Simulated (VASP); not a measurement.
# Ca7MoO8 (Fm-3m) in VASP: further runs

Ca7MoO8 is run at these levels: PBEsol+U; tasks: single point.

Everything below comes from runs of VASP 6.6.1. Logs are shortened: lines on timing, memory, paths and dates and some standing lists are left out, and cuts for length are marked.

### Step 1. The cell of the first run

Symmetry: Fm-3m, No. 225, cubic system. The conventional cell has a = 9.630 Å, b = 9.630 Å, c = 9.630 Å, α = 90.00°, β = 90.00°, γ = 90.00°. Within 3.1 Å of Mo (site symmetry m-3m) lie 6 O at 2.33 Å. Within 3.2 Å of Ca (site symmetry mmm) lie 6 O at 2.41 Å. Ca (site symmetry m-3m) has 6 O at 2.48 Å and 12 Ca at 3.40 Å within 3.5 Å. O (site symmetry -43m) has 6 Ca at 2.41 Å within 3.2 Å. Within 3.1 Å of O (site symmetry 4mm) lie 1 Mo at 2.33 Å and 5 Ca at 2.41 to 2.48 Å.

### Step 2. Single point, PBEsol+U, collinear spin

INCAR reads:

```
PREC = Accurate ; ENCUT = 520
EDIFF = 1E-6 ; ISMEAR = 0
SIGMA = 0.05 ; LREAL = Auto
LASPH = True ; NELM = 150
ALGO = Normal ; ISIF = 2
LWAVE = False ; LCHARG = False
ISPIN = 2 ; MAGMOM = 1.36 0 0 0.01 0 0 0 0 0 0.02 0.02 0.01 0.01 0.02 0.02 0
LORBIT = 11 ; LMAXMIX = 4
LDAU = True ; LDAUTYPE = 2
LDAUL = 2 -1 -1 ; LDAUU = 2 0 0
LDAUJ = 0 0 0 ; LDAUPRINT = 1
GGA = PS ; NBANDS = 84
```

KPOINTS reads:

```
Automatic mesh
0
Gamma
  3 3 3
```

POSCAR reads:

```
Ca7MoO8
1.0
    0.0000000000      4.8150000000      4.8150000000
    4.8150000000      0.0000000000      4.8150000000
    4.8150000000      4.8150000000      0.0000000000
Mo Ca O
1 7 8
Direct
    0.0000000000      0.0000000000      1.0000000000
    0.0000000000      0.0000000000      0.5000000000
    0.0000000000      0.5000000000      0.0000000000
    0.0000000000      0.5000000000      0.5000000000
    0.5000000000      0.0000000000      0.0000000000
    0.5000000000      0.0000000000      0.5000000000
    0.5000000000      0.5000000000      0.0000000000
    0.5000000000      0.5000000000      0.5000000000
    0.2500000000      0.2500000000      0.2500000000
    0.2420323557      0.2420323557      0.7579676443
    0.2420323557      0.7579676443      0.2420323557
    0.2420323557      0.7579676443      0.7579676443
    0.7579676443      0.2420323557      0.2420323557
    0.7579676443      0.2420323557      0.7579676443
    0.7579676443      0.7579676443      0.2420323557
    0.7500000000      0.7500000000      0.7500000000
```

Potentials or basis: VASP PAW PBE potentials, release 64 (Mo_sv, Ca_sv, O).

Launch:

```
$ cat potpaw_PBE.64/Mo_sv/POTCAR potpaw_PBE.64/Ca_sv/POTCAR potpaw_PBE.64/O/POTCAR > POTCAR
$ mpirun -np 1 vasp_std > vasp.out
```

OUTCAR:

```text
PREC = Accurate
   ENCUT = 520
   EDIFF = 1E-6
   ISMEAR = 0
   LREAL = Auto
   LASPH = True
   NELM = 150
   ISIF = 2
   ISPIN = 2
   LORBIT = 11
   GGA = PS

 ion  position               nearest neighbor table
   1  0.000  0.000  0.000-  10 2.33  11 2.33  12 2.33  13 2.33  14 2.33  15 2.33
   2  0.000  0.000  0.500-   9 2.41  16 2.41  12 2.41  13 2.41  14 2.41  11 2.41
   3  0.000  0.500  0.000-   9 2.41  16 2.41  12 2.41  13 2.41  15 2.41  10 2.41
   4  0.000  0.500  0.500-   9 2.41  16 2.41  11 2.41  14 2.41  15 2.41  10 2.41
   5  0.500  0.000  0.000-   9 2.41  16 2.41  11 2.41  14 2.41  15 2.41  10 2.41
   6  0.500  0.000  0.500-   9 2.41  16 2.41  12 2.41  13 2.41  15 2.41  10 2.41
[... 8 lines left out ...]
  15  0.758  0.758  0.242-   1 2.33   3 2.41   4 2.41   5 2.41   6 2.41   8 2.48
  16  0.750  0.750  0.750-   2 2.41   3 2.41   4 2.41   5 2.41   6 2.41   7 2.41

  LATTYP: Found a face centered cubic cell.
 ALAT       =     9.6300000000

  Lattice vectors:

 A1 = (   0.0000000000,   4.8150000000,   4.8150000000)
 A2 = (   4.8150000000,   0.0000000000,   4.8150000000)
 A3 = (   4.8150000000,   4.8150000000,   0.0000000000)

Analysis of symmetry for initial positions (statically):
=====================================================================
 Subroutine PRICEL returns:
 Original cell was already a primitive cell.

 Routine SETGRP: Setting up the symmetry group for a
 face centered cubic supercell.

 Subroutine GETGRP returns: Found 48 space group operations
 (whereof 48 operations were pure point group operations)
 out of a pool of 48 trial point group operations.

The static configuration has the point symmetry O_h .

Analysis of symmetry for dynamics (positions and initial velocities):
=====================================================================
 Subroutine PRICEL returns:
 Original cell was already a primitive cell.

 Routine SETGRP: Setting up the symmetry group for a
 face centered cubic supercell.

 Subroutine GETGRP returns: Found 48 space group operations
 (whereof 48 operations were pure point group operations)
 out of a pool of 48 trial point group operations.

The dynamic configuration has the point symmetry O_h .

Analysis of structural, dynamic, and magnetic symmetry:
=====================================================================
 Subroutine PRICEL returns:
 Original cell was already a primitive cell.

 Routine SETGRP: Setting up the symmetry group for a
 face centered cubic supercell.

[... 194 lines left out ...]
  ---------------------------------------------------
  ext. energy  EPLUGINS =         0.00000000
  ---------------------------------------------------
  free energy    TOTEN  =      -109.46849807 eV

  energy without entropy =     -109.46131611  energy(sigma->0) =     -109.46490709

 E-fermi :   6.1011     XC(G=0): -10.8774

 val. band max:        6.0966753765   @ k =   0.3333   0.0000   0.0000
 cond. band min:       6.1027412382   @ k =   0.0000   0.3333   0.0000
 fundamental gap:      0.0060658617
 Fermi energy:         6.1010832646

 spin component 1

 k-point     1 :       0.0000    0.0000    0.0000
  band No.  band energies     occupation
      1     -56.6871      1.00000
      2     -35.4653      1.00000
      3     -34.6410      1.00000
      4     -34.5819      1.00000
      5     -34.5658      1.00000
      6     -34.5658      1.00000
[... 637 lines left out ...]
     77       9.0509      0.00000
     78       9.2768      0.00000
 Fermi energy:         6.1010832646

 spin component 2

 k-point     1 :       0.0000    0.0000    0.0000
  band No.  band energies     occupation
      1     -55.4626      1.00000
      2     -35.4985      1.00000
      3     -34.6556      1.00000
      4     -34.5959      1.00000
      5     -34.5807      1.00000
      6     -34.5807      1.00000
[... 637 lines left out ...]
     77       9.1124      0.00000
     78       9.2711      0.00000
 [bands above 78 left out]

------------------------ aborting loop because EDIFF is reached ----------------------------------------

  FORCE on cell =-STRESS in cart. coord.  units (eV):
  Direction    XX          YY          ZZ          XY          YZ          ZX
  --------------------------------------------------------------------------------------
  -------------------------------------------------------------------------------------
  Total      -10.8256974    -10.9972936    -10.9972936      0.0000000     -0.0334943      0.0000000
  in kB      -77.6868648    -78.9182656    -78.9182656      0.0000000     -0.2403606      0.0000000
  external PRESSURE =     -78.5077987 kB  Pullay stress =       0.0000000 kB

 VOLUME and BASIS-vectors are now :
 -----------------------------------------------------------------------------
  energy-cutoff  :      520.00
  volume of cell :      223.26
      direct lattice vectors                 reciprocal lattice vectors
     0.000000000  4.815000000  4.815000000    -0.103842160  0.103842160  0.103842160
     4.815000000  0.000000000  4.815000000     0.103842160 -0.103842160  0.103842160
     4.815000000  4.815000000  0.000000000     0.103842160  0.103842160 -0.103842160

 POSITION                                       TOTAL-FORCE (eV/Angst)
 -----------------------------------------------------------------------------------
      0.00000      0.00000      0.00000        -0.000000     -0.000000     -0.000000
      2.40750      2.40750      0.00000        -0.000000     -0.000000     -0.000000
      2.40750      0.00000      2.40750        -0.000000     -0.000000     -0.000000
      4.81500      2.40750      2.40750        -0.000000     -0.000000     -0.000000
      0.00000      2.40750      2.40750        -0.000000     -0.000000     -0.000000
      2.40750      4.81500      2.40750        -0.000000     -0.000000     -0.000000
[... 8 lines left out ...]
      4.81500      4.81500      7.29923        -0.000000      0.011580      0.024619
      7.22250      7.22250      7.22250         0.000564     -0.000000     -0.000000
 -----------------------------------------------------------------------------------
    total drift:                               -0.000000      0.000000      0.000000

  FREE ENERGIE OF THE ION-ELECTRON SYSTEM (eV)
  ---------------------------------------------------
  free  energy   TOTEN  =      -109.4684980667 eV

  energy  without entropy=     -109.4613161067  energy(sigma->0) =     -109.46490709

 total charge

# of ion       s       p       d       tot
------------------------------------------
    1        2.188   6.090   3.724  12.003
    2        2.039   5.873   0.315   8.227
    3        2.039   5.873   0.315   8.227
    4        2.039   5.873   0.314   8.226
    5        2.039   5.873   0.314   8.226
    6        2.039   5.873   0.315   8.227
[... 8 lines left out ...]
   15        1.544   3.408   0.000   4.952
   16        1.545   3.425   0.000   4.971
--------------------------------------------------
tot         28.804  74.483   5.911 109.198

 magnetization (x)

# of ion       s       p       d       tot
------------------------------------------
    1        0.016   0.014   1.891   1.920
    2       -0.000  -0.001  -0.017  -0.018
    3       -0.000  -0.001  -0.017  -0.018
    4       -0.000  -0.001  -0.016  -0.017
    5       -0.000  -0.001  -0.016  -0.016
    6       -0.000  -0.001  -0.017  -0.018
[... 8 lines left out ...]
   15        0.000   0.026   0.000   0.026
   16        0.000   0.003   0.000   0.003
--------------------------------------------------
tot          0.016   0.171   1.755   1.943
```

stdout:

```text
POSCAR found type information on POSCAR MoCaO
 POSCAR found :  3 types and      16 ions
 scaLAPACK will be used
 -----------------------------------------------------------------------------
|                                                                             |
|                                                                             |
|     You enforced a specific xc type in the INCAR file but a different       |
|     I HOPE YOU KNOW WHAT YOU ARE DOING!                                     |
|                                                                             |
 -----------------------------------------------------------------------------

 LDA part: xc-table for (Slater+PW92), standard interpolation
 POSCAR, INCAR and KPOINTS ok, starting setup
 FFT: planning ... GRIDC
 FFT: planning ... GRID_SOFT
 FFT: planning ... GRID
 WAVECAR not read
 entering main loop
```

Run time: 42 min. Hardware: 1 thread of Intel Xeon 8259CL, shared host; peak memory 0.6 GiB.

Results:

| Quantity | Value |
| --- | --- |
| Free energy | -109.4685 eV |
| Pressure | -7.9 GPa |
| Largest force | 0.027 eV/Å |
| Band gap on the k mesh | zero (filled and empty bands overlap) |
| Net moment | 2.00 μB per cell |
| Site moments | Mo +1.92; Ca -0.02, -0.04 (each value once); O +0.00, +0.03 (each value once) μB |
| Valence electrons inside the program's atomic spheres | Mo 12.00; Ca 8.23, 8.18 (each value once); O 4.97, 4.95 (each value once) |

Forces in eV/Å, atoms in the order of the input:
```
Mo   0.000  0.000  0.000
Ca   0.000  0.000  0.000
Ca   0.000  0.000  0.000
Ca   0.000  0.000  0.000
Ca   0.000  0.000  0.000
Ca   0.000  0.000  0.000
Ca   0.000  0.000  0.000
Ca   0.000  0.000  0.000
O   -0.001  0.000  0.000
O    0.000 -0.012 -0.025
O    0.000 -0.025 -0.012
O   -0.015  0.000  0.000
O    0.015  0.000  0.000
O    0.000  0.025  0.012
O    0.000  0.012  0.025
O    0.001  0.000  0.000
```

Eigenvalues of the final occupation matrices:
```tsv
site	spin	trace	eigenvalues
site 1 d	1	2.83	0.20 0.20 0.81 0.81 0.81
site 1 d	2	0.93	0.16 0.16 0.18 0.19 0.24
```

Caveat: the k points lie up to 0.38 Å⁻¹ apart, too coarse for converged energies and pressures of a metal; the PAW data sets were made with another functional, which shifts forces and pressure a little.

### Step 3. Single point, PBEsol+U, collinear spin

INCAR reads:

```
  ALGO = Normal
  EDIFF = 1E-6
  ENCUT = 520
  GGA = PS
  ISIF = 2
  ISMEAR = 0
  ISPIN = 2
  LASPH = True
  LCHARG = True
  LDAU = True
  LDAUJ = 0 0 0
  LDAUL = 2 -1 -1
  LDAUPRINT = 1
  LDAUTYPE = 2
  LDAUU = 2 0 0
  LELF = True
  LMAXMIX = 4
  LORBIT = 11
  LREAL = Auto
  LVHAR = True
  LWAVE = False
  MAGMOM = 1.36 0 0 0 0 0 0 0 0 0.02 0.02 0.02 0.02 0.02 0.02 0
  NBANDS = 84
  NELM = 150
  PREC = Accurate
  SIGMA = 0.05
```

KPOINTS reads:

```
k-points
0
Gamma
  3 3 3
```

POSCAR is that of step 2.

Potentials or basis: VASP PAW PBE potentials, release 64 (Mo_sv, Ca_sv, O).

Launch:

```
$ cat potpaw_PBE.64/Mo_sv/POTCAR potpaw_PBE.64/Ca_sv/POTCAR potpaw_PBE.64/O/POTCAR > POTCAR
$ mpirun -np 1 vasp_std > vasp.out
```

Run time: 9.3 min. Hardware: 1 thread of Intel Xeon Platinum 8488C (Sapphire Rapids), shared host; peak memory 0.56 GiB.

Results (log left out):

```
Free energy                                           : -109.4680 eV
Pressure                                              : -7.9 GPa
Largest force                                         : 0.015 eV/Å
Band gap on the k mesh                                : zero (filled and empty bands overlap)
Net moment                                            : 2.00 μB per cell
Site moments                                          : Mo +1.92; Ca -0.02, -0.04 (each value once); O +0.00, +0.03 (each value once) μB
Valence electrons inside the program's atomic spheres : Mo 12.00; Ca 8.23, 8.18 (each value once); O 4.97, 4.95 (each value once)
```

Forces on the atoms (eV/Å):
```
Mo   0.000  0.000  0.000
Ca   0.000  0.000  0.000
Ca   0.000  0.000  0.000
Ca   0.000  0.000  0.000
Ca   0.000  0.000  0.000
Ca   0.000  0.000  0.000
Ca   0.000  0.000  0.000
Ca   0.000  0.000  0.000
O    0.000  0.000  0.000
O    0.000  0.000 -0.015
O    0.000 -0.015  0.000
O    0.015  0.000  0.000
O   -0.015  0.000  0.000
O    0.000  0.015  0.000
O    0.000  0.000  0.015
O    0.000  0.000  0.000
```

Levels at points of the mesh, in eV from the Fermi level:
Spin up:
| k point | band 64 | band 65 | band 66 | band 67 | band 68 | band 69 | band 70 | band 71 |
| --- | --- | --- | --- | --- | --- | --- | --- | --- |
| (0.00, 0.00, 0.00) | -3.61 | -2.23 | -2.23 | -2.23 | 0.50 | 0.89 | 0.89 | 0.89 |
Spin down:
| k point | band 64 | band 65 | band 66 | band 67 | band 68 | band 69 |
| --- | --- | --- | --- | --- | --- | --- |
| (0.00, 0.00, 0.00) | -3.58 | -0.69 | -0.69 | -0.69 | 0.60 | 1.63 |

Eigenvalues of the final occupation matrices:
```
    site  spin  trace               eigenvalues
site 1 d     1   2.83  0.20 0.20 0.81 0.81 0.81
site 1 d     2   0.93  0.16 0.16 0.20 0.20 0.20
```

Caveat: the k points lie up to 0.38 Å⁻¹ apart, too coarse for converged energies and pressures of a metal; the PAW data sets were made with another functional, which shifts forces and pressure a little.

### Step 4. Single point, PBEsol+U, collinear spin

INCAR reads:

```
PREC     = Accurate       # precision mode
ENCUT    = 520            # plane-wave cutoff, eV
EDIFF    = 1E-7           # SCF threshold, eV
ISMEAR   = 0              # smearing method
SIGMA    = 0.05           # smearing width, eV
LREAL    = Auto         
LASPH    = True           # aspherical terms in the spheres
NELM     = 150            # most SCF steps
ALGO     = Normal         # electronic algorithm
ISIF     = 2              # what is computed and relaxed
LWAVE    = False          # write WAVECAR
LCHARG   = True           # write CHGCAR
ISPIN    = 2              # spin polarisation
MAGMOM   = 1.35 0 0 0 0 0 0 0 0 0.03 0.01 0.01 0.01 0.01 0.03 0 # initial moments
LORBIT   = 11             # projections on sites
LMAXMIX  = 4              # l up to which the mixer works
LDAU     = True           # DFT+U
LDAUTYPE = 2            
LDAUL    = 2 -1 -1        # shell
LDAUU    = 2 0 0          # U, eV
LDAUJ    = 0 0 0        
LDAUPRINT= 1            
GGA      = PS             # functional
LELF     = True           # ELF
LVHAR    = True         
NBANDS   = 84             # bands
```

KPOINTS reads:

```
Automatic mesh
0
Gamma
  3 3 3
```

POSCAR is that of step 3.

Launch:

```
$ cat potpaw_PBE.64/Mo_sv/POTCAR potpaw_PBE.64/Ca_sv/POTCAR potpaw_PBE.64/O/POTCAR > POTCAR
$ mpirun -np 1 vasp_std > vasp.out
```

Wall time 16 min (1 thread of Intel Xeon Platinum 8488C (Sapphire Rapids), shared host); peak memory 0.58 GiB.

It converged, with:

* Free energy: -109.4681 eV
* Pressure: -7.9 GPa
* Largest force: 0.043 eV/Å
* Band gap on the k mesh: zero (filled and empty bands overlap)
* Net moment: 2.00 μB per cell
* Site moments: Mo +1.92; Ca -0.02, -0.04 (each value once); O +0.00, +0.03 (each value once) μB
* Valence electrons inside the program's atomic spheres: Mo 12.00; Ca 8.23, 8.18 (each value once); O 4.97, 4.95 (each value once)

Forces in eV/Å, atoms in the order of the input:
```
Mo   0.000  0.000  0.000
Ca   0.000  0.000  0.000
Ca   0.000  0.000  0.000
Ca   0.000  0.000  0.000
Ca   0.000  0.000  0.000
Ca   0.000  0.000  0.000
Ca   0.000  0.000  0.000
Ca   0.000  0.000  0.000
O    0.000  0.000  0.000
O    0.000  0.000 -0.043
O    0.000  0.002  0.000
O   -0.002  0.000  0.000
O    0.002  0.000  0.000
O    0.000 -0.002  0.000
O    0.000  0.000  0.043
O    0.000  0.000  0.000
```

Stress tensor (GPa, compression positive):
```
-7.81  0.00  0.00
 0.00 -7.81  0.00
 0.00  0.00 -7.94
```

Levels at points of the mesh, in eV from the Fermi level:
Spin up:
```tsv
k point	band 63	band 64	band 65	band 66	band 67	band 68	band 69	band 70	band 71	band 72
(0.00, 0.00, 0.00)	-3.61	-3.61	-2.24	-2.24	-2.20	0.50	0.88	0.88	0.89	1.23
```
Spin down:
```
           k point  band 63  band 64  band 65  band 66  band 67  band 68
(0.00, 0.00, 0.00)    -3.59    -3.59    -0.72    -0.68    -0.68     0.59
```

Eigenvalues of the final occupation matrices:
| site | spin | trace | eigenvalues |
| --- | --- | --- | --- |
| site 1 d | 1 | 2.83 | 0.20 0.20 0.81 0.81 0.81 |
| site 1 d | 2 | 0.93 | 0.16 0.16 0.19 0.19 0.23 |

Caveat: the k points lie up to 0.38 Å⁻¹ apart, too coarse for converged energies and pressures of a metal; the PAW data sets were made with another functional, which shifts forces and pressure a little.

The gap in the log of VASP goes by the Fermi energy; the results here count the filled bands.